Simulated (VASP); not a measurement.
Write the native input for VASP 6.6.1 that does the following.

| Property | Result |
| --- | --- |
| Task | single point |
| Functional | r2SCAN |
| Potentials or basis | VASP PAW PBE potentials, release 64 (Zr_sv, B) |
| Cutoff | 520 eV |
| k mesh | 8 × 8 × 8 |
| Occupations | gaussian, width 0.05 eV |
| Spin | no spin polarisation |
| Dipole correction | no |
| Further INCAR settings | ALGO = Normal; EDIFF = 1e-07; NBANDS = 16 |

The system is ZrB2.

```
Zr B
1.0
     3.17600    0.00000    0.00000
    -1.58800    2.75049    0.00000
     0.00000    0.00000    3.55381
Zr B
1 2
Direct
  0.00000 0.00000 0.00000
  0.33333 0.66667 0.50000
  0.66667 0.33333 0.50000
```

One way to write it, as run:

POSCAR

```
ZrB2
1.0
    3.1759968799      0.0000000000      0.0000000000
   -1.5879984399      2.7504939803      0.0000000000
    0.0000000000      0.0000000000      3.5538077847
Zr B
1 2
Direct
    0.0000000000      0.0000000000      0.0000000000
    0.3333333333      0.6666666667      0.5000000000
    0.6666666667      0.3333333333      0.5000000000
```

INCAR.step1

```
SYSTEM = ZrB2
  PREC = Accurate
  ENCUT = 520
  ISMEAR = 0
  SIGMA = 0.05
  LREAL = .False.
  LASPH = .True.
  NELM = 80
  NBANDS = 16
  GGA = PE
  ALGO = Normal
  EDIFF = 1E-4
  LWAVE = .True.
  LCHARG = .False.
```

INCAR.step2

```
SYSTEM = ZrB2
  PREC = Accurate
  ENCUT = 520
  EDIFF = 1E-7
  ISMEAR = 0
  SIGMA = 0.05
  LREAL = .False.
  LASPH = .True.
  NELM = 80
  ALGO = Normal
  ISIF = 2
  LWAVE = .False.
  LCHARG = .False.
  METAGGA = R2SCAN
  LMIXTAU = .True.
  NBANDS = 16
  ISTART = 1
```

KPOINTS

```
regular mesh
0
Gamma
  8 8 8
  0 0 0
```

Potentials or basis: VASP PAW PBE potentials, release 64 (Zr_sv, B).

Launch:

```sh
$ cat potpaw_PBE.64/Zr_sv/POTCAR potpaw_PBE.64/B/POTCAR > POTCAR
$ cp INCAR.step1 INCAR
$ mpirun -np 1 vasp_std > vasp.out
$ cp INCAR.step2 INCAR
$ mpirun -np 1 vasp_std > vasp.out
```

It gave:

The pressure is -1.4 GPa. The band gap on the k mesh is zero (bands 9 and 10 overlap by 0.67 eV).

Caveat: the PAW data sets were made with another functional, which shifts forces and pressure a little.

Wall time 35 s on 1 thread of Intel(R) Xeon(R) 6975P-C (Granite Rapids), on a shared host, peak memory 0.16 GiB.
